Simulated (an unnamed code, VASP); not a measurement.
## Two plane-wave programs on LiY3

```
Li Y
1.0
     0.00000    3.89985    3.89985
     3.89985    0.00000    3.89985
     3.89985    3.89985    0.00000
Li Y
1 3
Direct
  0.00000 0.00000 0.00000
  0.25000 0.25000 0.25000
  0.75000 0.75000 0.75000
  0.50000 0.50000 0.50000
```

Alike in both runs: task relaxation of cell and atoms; functional PBE; k mesh 10 × 10 × 10; occupations gaussian, width 0.1 eV; no spin polarisation.

|  | VASP | unnamed code |
| --- | --- | --- |
| version | VASP 6.6.1 | unnamed code |
| potentials or method | VASP PAW PBE potentials, release 64 (Li_sv, Y_sv) | scalar-relativistic, plane waves, PAW |
| plane-wave cutoff (eV) | 600 | 420 |
| valence electrons in the cell | 36 | 36 |

```tsv
	VASP	unnamed code	unnamed code less VASP
gap on the k mesh at the Fermi level, each at its own relaxed structure (eV)	none	none	-
relaxed volume (Å³/atom)	29.59	29.66	+0.067
relaxed length of the cell vector where the two differ most in proportion (Å)	5.511	5.515	+0.0042
```

A gap of «none» marks a metal or a gap that the smearing closes.

Noted on VASP's run: the cutoff is under 1.25 times that of the potentials, so the pressure is a little rough.

Run times:

|  | VASP | unnamed code |
| --- | --- | --- |
| wall time | not given | 6.4 s |
| run on | 1 core | 1 thread |
| processor | virtual AMD Turin | Intel Xeon 6975P-C (Granite Rapids) |
| launch command | `mpirun -np 1 vasp_std > vasp.out` | `dft run input.yaml --threads 1 --pin off --max-ram 2560MiB --backend cpu --events-out ev --progress --plain --runs-dir out` |

Each time is that of a single run on a shared host, so it is rough. The unnamed code's time covers its whole relaxation, of 2 steps. The unnamed code was a development build. These times show the scale of the cost.
